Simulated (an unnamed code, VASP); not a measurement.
**Pb in VASP and in the unnamed code**

```
Pb
1.0
    -2.00571    2.00571    2.00571
     2.00571   -2.00571    2.00571
     2.00571    2.00571   -2.00571
Pb
1
Direct
  0.00000 0.00000 0.00000
```

Alike in both runs: task single point; functional B3LYP; k mesh 5 × 5 × 5; occupations fermi-dirac, width 0.05 eV; no spin polarisation.

|  | VASP | unnamed code |
| --- | --- | --- |
| version | VASP 6.6.1 | unnamed code |
| potentials or method | VASP PAW PBE potentials, release 64 (Pb_d) | unnamed-code PAW |
| plane-wave cutoff (eV) | 400 | 420 |
| valence electrons in the cell | 14 | 14 |

```csv
,VASP,unnamed code,unnamed code less VASP
gap on the k mesh at the Fermi level (eV),none,none,-
pressure (GPa),2.5,2.5,-0.04
```

VASP's potentials were made for PBE, not for B3LYP. A gap of «none» marks a metal or a gap that the smearing closes. With one functional, cell and mesh, what is left measures potentials, basis and numerics.

The k mesh is coarse, so the values compare programs but aren't converged. Spin-orbit coupling is off throughout.

Cost of the runs:

|  | VASP | unnamed code |
| --- | --- | --- |
| wall time | not given | 8.5 s |
| run on | 1 core | 2 threads |
| processor | Intel Xeon 8259CL | Intel Xeon at 2.7 GHz |
| launch command | `mpirun -np 1 vasp_std > vasp.out` | `dft run input.yaml --threads 2 --pin off --max-ram 5632MiB --backend cpu --events-out ev --progress --plain --runs-dir out` |

Each run was timed once on a host shared with other jobs, which can slow it. A run may also have computed things that aren't shown. The unnamed code was a development build.
